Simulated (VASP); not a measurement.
# SiAs2O (P1) in VASP: further runs

The runs below take SiAs2O through single point, with PBEsol.

Everything below comes from runs of VASP 6.6.1. Logs are shortened: lines on timing, memory, paths and dates and some standing lists are left out, and cuts for length are marked.

### Step 1. The cell of the first run

The typed cell holds 16 atoms: a = 5.774 Å, b = 7.802 Å, c = 7.881 Å, α = 77.42°, β = 81.44°, γ = 72.74°.

### Step 2. Single point, PBEsol

Contents of INCAR:

```
SYSTEM = SiAs2O
  ALGO = Normal
  EDIFF = 1E-6
  ENCUT = 520
  GGA = PS
  GGA_COMPAT = .FALSE.
  ISIF = 2
  ISMEAR = -1
  LASPH = .TRUE.
  LCHARG = .FALSE.
  LREAL = .FALSE.
  LWAVE = .FALSE.
  NBANDS = 54
  NELM = 120
  PREC = Accurate
  SIGMA = 0.05
```

Contents of KPOINTS:

```
k-points
0
G
  3 2 2
  0 0 0
```

Contents of POSCAR:

```
SiAs2O
1.0
    5.7736990000     -0.0032530000     -0.0119520000
    2.3198170000      7.4494290000      0.0021520000
    1.1903910000      1.4243150000      7.6593680000
As Si O
8 4 4
Direct
    0.4338934705      0.7323612689      0.1008900282
    0.5549623059      0.2844012068      0.8890826081
    0.8604038736      0.8803812956      0.2075692102
    0.1268392822      0.1185550293      0.7896331463
    0.2791741479      0.1109186661      0.3306455562
    0.7016874988      0.8832956363      0.6650540510
    0.7338268501      0.3342126532      0.4269987384
    0.2594635045      0.6559510126      0.5841983962
    0.1165067005      0.6819653455      0.1040679725
    0.8849412436      0.3240118273      0.8971081614
    0.0065417810      0.3376172067      0.2453030896
    0.9735405315      0.6786656235      0.7581718580
    0.1169880469      0.4979584224      0.2266455450
    0.8937839441      0.5024280899      0.7777858800
    0.0505358168      0.7003460912      0.9221639252
    0.9455108198      0.2940326156      0.0868674788
```

Potentials or basis: VASP PAW PBE potentials, release 64 (As, Si, O).

Launch:

```
$ cat potpaw_PBE.64/As/POTCAR potpaw_PBE.64/Si/POTCAR potpaw_PBE.64/O/POTCAR > POTCAR
$ mpirun -np 1 vasp_std > vasp.out
```

OUTCAR:

```text
SYSTEM = SiAs2O
   EDIFF = 1E-6
   ENCUT = 520
   GGA = PS
   ISIF = 2
   ISMEAR = -1
   LASPH = .TRUE.
   LREAL = .FALSE.
   NELM = 120
   PREC = Accurate

 ion  position               nearest neighbor table
   1  0.434  0.732  0.101-   9 1.98
   2  0.555  0.284  0.889-  10 2.03
   3  0.860  0.880  0.208-   9 2.02
   4  0.127  0.119  0.790-  10 2.04
   5  0.279  0.111  0.331-  11 2.05
   6  0.702  0.883  0.665-  12 1.97
   7  0.734  0.334  0.427-  11 1.97
   8  0.259  0.656  0.584-  12 1.97
   9  0.117  0.682  0.104-  15 1.50  13 1.55   1 1.98   3 2.02  11 2.89  12 2.97
  10  0.885  0.324  0.897-  14 1.51  16 1.54   2 2.03   4 2.04  12 2.91  11 2.96
  11  0.007  0.338  0.245-  16 1.48  13 1.54   7 1.97   5 2.05   9 2.89  10 2.96
  12  0.974  0.679  0.758-  15 1.49  14 1.55   8 1.97   6 1.97  10 2.91   9 2.97
  13  0.117  0.498  0.227-  11 1.54   9 1.55
  14  0.894  0.502  0.778-  10 1.51  12 1.55
  15  0.051  0.700  0.922-  12 1.49   9 1.50
  16  0.946  0.294  0.087-  11 1.48  10 1.54

  LATTYP: Found a triclinic cell.
 ALAT       =    10.4403514411
 B/A-ratio  =     0.5530189592
 C/A-ratio  =     1.5318233187
 COS(alpha) =     0.0019915614
 COS(beta)  =     0.6649021723
 COS(gamma) =     0.6654414521

  Lattice vectors:

 A1 = (  -6.9640900000,  -1.4210620000,  -7.6474160000)
 A2 = (  -5.7736990000,   0.0032530000,   0.0119520000)
 A3 = (  -0.0609650000,   4.6007990000, -15.3165840000)

Analysis of symmetry for initial positions (statically):
=====================================================================
 Subroutine PRICEL returns:
 Original cell was already a primitive cell.

 Routine SETGRP: Setting up the symmetry group for a
 triclinic supercell.

 Subroutine GETGRP returns: Found  1 space group operations
 (whereof  1 operations were pure point group operations)
 out of a pool of  2 trial point group operations.

The static configuration has the point symmetry C_1 .

Analysis of symmetry for dynamics (positions and initial velocities):
=====================================================================
 Subroutine PRICEL returns:
 Original cell was already a primitive cell.

 Routine SETGRP: Setting up the symmetry group for a
 triclinic supercell.

 Subroutine GETGRP returns: Found  1 space group operations
 (whereof  1 operations were pure point group operations)
 out of a pool of  2 trial point group operations.

The dynamic configuration has the point symmetry C_1 .

 Subroutine INISYM returns: Found  1 space group operations
 (whereof  1 operations are pure point group operations),
 and found     1 'primitive' translations

----------------------------------------------------------------------------------------

                                     Primitive cell

  volume of cell :     329.5418

  direct lattice vectors                    reciprocal lattice vectors
     5.773699000 -0.003253000 -0.011952000     0.173133869 -0.053910516 -0.016882782
     2.319817000  7.449429000  0.002152000     0.000023950  0.134238231 -0.024966294
     1.190391000  1.424315000  7.659368000     0.000270159 -0.000121840  0.130539745

  length of vectors
     5.773712287  7.802278383  7.881092698     0.182117294  0.136540173  0.130540081

  position of ions in fractional coordinates (direct lattice)
     0.433893471  0.732361269  0.100890028
     0.554962306  0.284401207  0.889082608
     0.860403874  0.880381296  0.207569210
     0.126839282  0.118555029  0.789633146
     0.279174148  0.110918666  0.330645556
     0.701687499  0.883295636  0.665054051
[... 8 lines left out ...]
     0.050535817  0.700346091  0.922163925
     0.945510820  0.294032616  0.086867479

  ion indices of the primitive-cell ions
   primitive index   ion index
                 1           1
                 2           2
                 3           3
                 4           4
                 5           5
                 6           6
[... 8 lines left out ...]
                15          15
                16          16

----------------------------------------------------------------------------------------

 KPOINTS: k-points

Automatic generation of k-mesh.
 Grid dimensions read from file:
 generate k-points for:    3    2    2

 Generating k-lattice:

  Cartesian coordinates                     Fractional coordinates (reciprocal lattice)
     0.057711290 -0.017970172 -0.005627594     0.333333333  0.000000000  0.000000000
     0.000011975  0.067119115 -0.012483147    -0.000000000  0.500000000  0.000000000
     0.000135079 -0.000060920  0.065269872     0.000000000  0.000000000  0.500000000

  Length of vectors
     0.060705765  0.068270087  0.065270041

  Shift w.r.t. Gamma in fractional coordinates (k-lattice)
     0.000000000  0.000000000  0.000000000

 Subroutine IBZKPT returns following result:
 ===========================================

 Found      8 irreducible k-points:

 Following reciprocal coordinates:
            Coordinates               Weight
[... 31 lines left out ...]
   NFREE  =      0    steps in history (QN), initial steepest desc. (CG)
   ISIF   =      2    stress and relaxation
   ISYM   =      2    0-nonsym 1-usesym 2-fastsym
   POTIM  = 0.5000    time-step for ionic-motion
   TEBEG  =    0.0;   TEEND  =   0.0 temperature during run
   PSTRESS=    0.0 pullay stress
   NELECT =      80.0000    total number of electrons
   NUPDOWN=      -1.0000    fix difference up-down
   EMIN   =  10.00;   EMAX   =-10.00  energy-range for DOS
   EFERMI =   0.00;   METHOD = LEGACY
   ISMEAR =    -1;   SIGMA  =   0.05  broadening in eV -4-tet -1-fermi 0-gaus
   EFERMI_NEDOS =   21; number of points for ismear=-14 and -15
   IALGO  =     38    algorithm
   IMIX   =      4    mixing-type and parameters
     AMIX     =   0.40;   BMIX     =  1.00
     AMIX_MAG =   1.60;   BMIX_MAG =  1.00
  volume/ion in A,a.u.               =      20.60       138.99
  Fermi-wavevector in a.u.,A,eV,Ry     =   1.021256  1.929894 14.190386  1.042964
  Thomas-Fermi vector in A             =   2.154871
   LORBIT       =      0    0 simple, 1 ext, 2 COOP (PROOUT), +10 PAW based schemes
   GGA     = PS    functional components
   LHFCALC =     F    Hartree Fock is set to
   AEXX    =    0.0000 exact exchange contribution
   IVDW    =     0    specifies the selected vdW correction
   LEPSILON=     F    determine dielectric tensor
   LRPA    =     F    only Hartree local field effects (RPA)
 non-spin polarized calculation
  energy-cutoff  :      520.00
  volume of cell :      329.54
 maximum number of plane-waves:      8895
 NGX is ok and might be reduce to    48
   NGX = 21   NGY = 29   NGZ = 29

 number of electron      79.9999989 magnetization

 Free energy of the ion-electron system (eV)
  ---------------------------------------------------
  ext. energy  EPLUGINS =         0.00000000
  ---------------------------------------------------
  free energy    TOTEN  =       -77.45694412 eV

  energy without entropy =      -77.37768395  energy(sigma->0) =      -77.41731404

 E-fermi :   3.0460     XC(G=0):  -9.1753

 val. band max:        3.0280693259   @ k =  -0.0000   0.0000   0.5000
 cond. band min:       3.0690656184   @ k =   0.3333  -0.0000   0.0000
 fundamental gap:      0.0409962925
 Fermi energy:         3.0460424970

 k-point     1 :       0.0000    0.0000    0.0000
  band No.  band energies     occupation
      1     -19.4047      2.00000
      2     -18.8672      2.00000
      3     -18.5246      2.00000
      4     -17.9682      2.00000
      5     -10.3632      2.00000
      6      -9.4870      2.00000
[... 44 lines left out ...]
     51       8.7447      0.00000
     52       8.8576      0.00000

 k-point     2 :       0.3333   -0.0000    0.0000
  band No.  band energies     occupation
      1     -19.4003      2.00000
      2     -18.8670      2.00000
      3     -18.5252      2.00000
      4     -17.9692      2.00000
      5     -10.3584      2.00000
      6      -9.4232      2.00000
[... 44 lines left out ...]
     51       8.5971      0.00000
     52       8.8810      0.00000
[... 273 lines left out ...]
     51       8.7305      0.00000
     52       8.8471      0.00000

 k-point     8 :       0.3333    0.5000    0.5000
  band No.  band energies     occupation
      1     -19.3958      2.00000
      2     -18.8706      2.00000
      3     -18.5297      2.00000
      4     -17.9662      2.00000
      5     -10.4423      2.00000
      6      -9.5680      2.00000
[... 44 lines left out ...]
     51       8.7182      0.00000
     52       8.8931      0.00000
 [bands above 52 left out]

------------------------ aborting loop because EDIFF is reached ----------------------------------------

  FORCE on cell =-STRESS in cart. coord.  units (eV):
  Direction    XX          YY          ZZ          XY          YZ          ZX
  --------------------------------------------------------------------------------------
  -------------------------------------------------------------------------------------
  Total       54.4702163     51.2590259     52.8162764     -2.1300073      3.5530647     -2.3558572
  in kB      264.8250882    249.2128175    256.7839087    -10.3557395     17.2744069    -11.4537838
  external PRESSURE =     256.9406048 kB  Pullay stress =       0.0000000 kB

 VOLUME and BASIS-vectors are now :
 -----------------------------------------------------------------------------
  energy-cutoff  :      520.00
  volume of cell :      329.54
      direct lattice vectors                 reciprocal lattice vectors
     5.773699000 -0.003253000 -0.011952000     0.173133869 -0.053910516 -0.016882782
     2.319817000  7.449429000  0.002152000     0.000023950  0.134238231 -0.024966294
     1.190391000  1.424315000  7.659368000     0.000270159 -0.000121840  0.130539745

 POSITION                                       TOTAL-FORCE (eV/Angst)
 -----------------------------------------------------------------------------------
      4.32421      5.59796      0.76914         7.920461      2.303683     -0.104209
      4.92230      3.38316      6.80379        -6.202924     -1.454304     -0.388289
      7.25713      6.85118      1.58146        -2.395996      5.900948      2.917621
      1.94733      2.00744      6.04683         1.755336     -5.636321     -2.699643
      2.26278      1.29632      2.52944         2.910885     -4.563577      2.625243
      6.89209      7.52501      5.08741        -4.912148      5.778508     -3.372408
[... 8 lines left out ...]
      3.01419      6.53047      7.06410         0.730906      0.367498      1.149759
      6.24460      2.31103      0.65468        -1.736513     -1.204989     -3.140254
 -----------------------------------------------------------------------------------
    total drift:                               -0.000312      0.000208     -0.001027

  FREE ENERGIE OF THE ION-ELECTRON SYSTEM (eV)
  ---------------------------------------------------
  free  energy   TOTEN  =       -77.4569441173 eV

  energy  without entropy=      -77.3776839539  energy(sigma->0) =      -77.41731404
```

Run time: 6.6 min. Hardware: 1 thread of Intel Xeon 8259CL, shared host; peak memory 0.48 GiB.

Results:

| Quantity | Value |
| --- | --- |
| Free energy | -77.4569 eV |
| Pressure | 25.7 GPa |
| Largest force | 8.708 eV/Å |
| Band gap on the k mesh | zero (bands 40 and 41 overlap by 0.18 eV) |

Forces on the atoms (eV/Å):
```
As   7.920  2.304 -0.104
As  -6.203 -1.454 -0.388
As  -2.396  5.901  2.918
As   1.755 -5.636 -2.700
As   2.911 -4.564  2.625
As  -4.912  5.779 -3.372
As  -5.686  0.423  6.277
As   6.205 -1.222 -5.985
Si  -1.177 -2.139  0.915
Si   0.390  0.492  1.409
Si   3.106  2.001  0.157
Si  -1.622 -2.103  1.062
O    1.553  0.139  0.963
O   -0.840  0.917 -1.785
O    0.731  0.367  1.150
O   -1.737 -1.205 -3.140
```

Stress tensor (GPa, compression positive):
```
26.48 -1.04 -1.15
-1.04 24.92  1.73
-1.15  1.73 25.68
```

Levels at points of the mesh, in eV from the Fermi level:
| k point | band 38 | band 39 | band 40 | band 41 | band 42 | band 43 |
| --- | --- | --- | --- | --- | --- | --- |
| (0.00, 0.00, 0.00) | -0.53 | -0.28 | -0.08 | 0.04 | 0.19 | 0.25 |
| (0.00, 0.50, 0.00) | -0.40 | -0.26 | -0.19 | -0.13 | 0.30 | 0.37 |
| (0.00, 0.00, 0.50) | -0.51 | -0.45 | -0.05 | -0.02 | 0.10 | 0.18 |
| (0.00, 0.50, 0.50) | -0.57 | -0.35 | -0.29 | -0.05 | 0.03 | 0.47 |

Caveat: the k points lie up to 0.43 Å⁻¹ apart; semilocal functionals underestimate gaps, and a narrow one can read as zero; the PAW data sets were made with another functional, which shifts forces and pressure a little.

### Step 3. Single point, PBEsol

INCAR, as its differences from that of step 2:

```diff
@@ -9,4 +9,6 @@
   LASPH = .TRUE.
-  LCHARG = .FALSE.
+  LCHARG = .TRUE.
+  LELF = .TRUE.
   LREAL = .FALSE.
+  LVHAR = .TRUE.
   LWAVE = .FALSE.
```

KPOINTS is that of step 2.

Contents of POSCAR:

```
SiAs2O
1.0
    5.7736990000     -0.0032530000     -0.0119520000
    2.3198170000      7.4494290000      0.0021520000
    1.1903910000      1.4243150000      7.6593680000
As Si O
8 4 4
Direct
    0.4444480674      0.7352887002      0.1005899837
    0.5449859581      0.2829681547      0.8880357654
    0.8520479245      0.8875460945      0.2114441658
    0.1335318188      0.1123402308      0.7875468598
    0.2863884812      0.1024545530      0.3329773988
    0.6915711676      0.8913850470      0.6611634795
    0.7237371513      0.3332588968      0.4340253574
    0.2686472589      0.6555461668      0.5766823237
    0.1184126871      0.6717081710      0.1052996478
    0.8840814046      0.3317525421      0.8969623355
    0.0138523178      0.3428148344      0.2413351631
    0.9727132803      0.6740912754      0.7632146967
    0.1285081095      0.5010433299      0.2340046442
    0.8864773974      0.5022841161      0.7678679576
    0.0529518102      0.7029712652      0.9239976570
    0.9396665265      0.2907198985      0.0870758873
```

Potentials or basis: VASP PAW PBE potentials, release 64 (As, Si, O).

Launch:

```
$ cat potpaw_PBE.64/As/POTCAR potpaw_PBE.64/Si/POTCAR potpaw_PBE.64/O/POTCAR > POTCAR
$ mpirun -np 1 vasp_std > vasp.out
```

Run time: 5.9 min. Hardware: 1 thread of Intel Xeon 8259CL, shared host; peak memory 0.48 GiB.

It converged, with:

- Free energy: -81.1298 eV
- Pressure: 19.2 GPa
- Largest force: 5.593 eV/Å
- Band gap on the k mesh: zero (bands 40 and 41 overlap by 0.16 eV)

Forces in eV/Å, atoms in the order of the input:
```
As   5.180  1.841 -0.271
As  -4.130 -1.064 -0.325
As  -1.228  3.429  1.760
As   0.964 -3.592 -1.732
As   1.808 -3.235  1.831
As  -3.028  3.503 -2.087
As  -3.116  0.039  3.421
As   4.162 -0.611 -3.686
Si   1.572  3.908  1.122
Si  -1.416 -3.051  0.386
Si   0.993  0.305  2.167
Si  -1.275 -0.401 -2.159
O    0.465 -3.230  3.240
O   -0.330  2.242 -2.577
O   -0.057  0.076 -0.527
O   -0.563 -0.158 -0.565
```

Stress tensor (GPa, compression positive):
```
15.93  2.29  1.10
 2.29 20.06 -2.14
 1.10 -2.14 21.76
```

Levels at points of the mesh, in eV from the Fermi level:
| k point | band 38 | band 39 | band 40 | band 41 | band 42 | band 43 |
| --- | --- | --- | --- | --- | --- | --- |
| (0.00, 0.00, 0.00) | -0.56 | -0.43 | -0.10 | 0.08 | 0.17 | 0.23 |
| (0.00, 0.50, 0.00) | -0.42 | -0.25 | -0.20 | -0.06 | 0.28 | 0.34 |
| (0.00, 0.00, 0.50) | -0.58 | -0.49 | -0.15 | -0.02 | 0.07 | 0.13 |
| (0.00, 0.50, 0.50) | -0.58 | -0.40 | -0.34 | -0.03 | 0.08 | 0.38 |

Caveat: the k points lie up to 0.43 Å⁻¹ apart; semilocal functionals underestimate gaps, and a narrow one can read as zero; the PAW data sets were made with another functional, which shifts forces and pressure a little.

### Step 4. Single point, PBEsol

Contents of INCAR:

```
SYSTEM = SiAs2O
ALGO = Normal ; EDIFF = 1E-6
ENCUT = 520 ; GGA = PS
GGA_COMPAT = .False. ; ISIF = 2
ISMEAR = -1 ; LASPH = .True.
LCHARG = .False. ; LREAL = .False.
LWAVE = .False. ; NBANDS = 54
NELM = 120 ; PREC = Accurate
SIGMA = 0.05
```

Contents of KPOINTS:

```
k-points
0
Gamma
  3 2 2
  0 0 0
```

Contents of POSCAR:

```
SiAs2O
1.0
    5.7736990000     -0.0032530000     -0.0119520000
    2.3198170000      7.4494290000      0.0021520000
    1.1903910000      1.4243150000      7.6593680000
As Si O
8 4 4
Direct
    0.4565840794      0.7389961663      0.1000697150
    0.5338597262      0.2809294890      0.8870519253
    0.8432365462      0.8957050387      0.2156629380
    0.1409360469      0.1052458412      0.7849577117
    0.2943808476      0.0931945141      0.3358882724
    0.6799385658      0.9008191690      0.6563270054
    0.7121860346      0.3318381077      0.4418434957
    0.2797829299      0.6554447433      0.5680534541
    0.1207189989      0.6686317945      0.1088780351
    0.8815102711      0.3337963581      0.8965848724
    0.0214128823      0.3471070350      0.2418639439
    0.9701709076      0.6706244086      0.7638795132
    0.1427706747      0.4940845987      0.2487604885
    0.8769967295      0.5097718633      0.7529588389
    0.0560413595      0.7048713198      0.9242825156
    0.9321291927      0.2882806974      0.0849142420
```

Launch:

```
$ cat potpaw_PBE.64/As/POTCAR potpaw_PBE.64/Si/POTCAR potpaw_PBE.64/O/POTCAR > POTCAR
$ mpirun -np 1 vasp_std > vasp.out
```

Wall time 5.7 min (1 thread of Intel Xeon 8259CL, shared host); peak memory 0.48 GiB.

It converged, with:

```yaml
Free_energy: -83.9373 eV
Pressure: 12.1 GPa
Largest_force: 4.731 eV/Å
Band_gap_on_the_k_mesh: zero (bands 40 and 41 overlap by 0.10 eV)
```

Forces in eV/Å, atoms in the order of the input:
```
As   3.517  1.404 -0.363
As  -2.937 -0.710 -0.344
As  -0.772  2.024  1.327
As   0.620 -2.263 -1.289
As   1.034 -2.365  1.210
As  -1.900  2.178 -1.338
As  -1.772 -0.166  1.838
As   2.937 -0.214 -2.125
Si   1.839  3.462  2.648
Si  -1.815 -1.788 -3.875
Si  -2.625 -3.088  1.478
Si   0.604  2.101 -2.866
O    1.889  0.178  1.206
O   -1.753 -1.581 -0.170
O   -0.431 -0.466 -0.888
O    1.565  1.294  3.552
```

Stress tensor (GPa, compression positive):
```
 9.71  3.79  1.82
 3.79 13.46 -1.58
 1.82 -1.58 13.05
```

Levels at points of the mesh, in eV from the Fermi level:
```
           k point  band 38  band 39  band 40  band 41  band 42  band 43
(0.00, 0.00, 0.00)    -0.55    -0.51    -0.12     0.10     0.19     0.27
(0.00, 0.50, 0.00)    -0.43    -0.30    -0.13     0.02     0.23     0.29
(0.00, 0.00, 0.50)    -0.63    -0.45    -0.25    -0.01     0.06     0.16
(0.00, 0.50, 0.50)    -0.60    -0.44    -0.29    -0.06     0.16     0.42
```

Caveat: the k points lie up to 0.43 Å⁻¹ apart; semilocal functionals underestimate gaps, and a narrow one can read as zero; the PAW data sets were made with another functional, which shifts forces and pressure a little.

### Step 5. The runs side by side

```csv
cell,gap on the mesh (eV),pressure (GPa),largest force (eV/Å)
"as given, atomic positions A",none,25.7,8.71
"as given, atomic positions B",none,19.2,5.59
"as given, atomic positions C",none,12.1,4.73
```

Alike in all rows: task single point; level PBEsol; potentials or basis VASP PAW PBE potentials, release 64 (As, Si, O); no spin polarisation; k mesh 3 × 2 × 2; cutoff (eV) 520; smearing fermi-dirac 0.05 eV.

Caveats: all runs use coarse meshes; semilocal functionals underestimate gaps, and a narrow one can read as zero; the PAW data sets were made with another functional, which shifts forces and pressure a little.

Total energies depend on the potentials used, so only differences within one code and one set of settings carry meaning.

The gap in the log of VASP goes by the Fermi energy; the results here count the filled bands.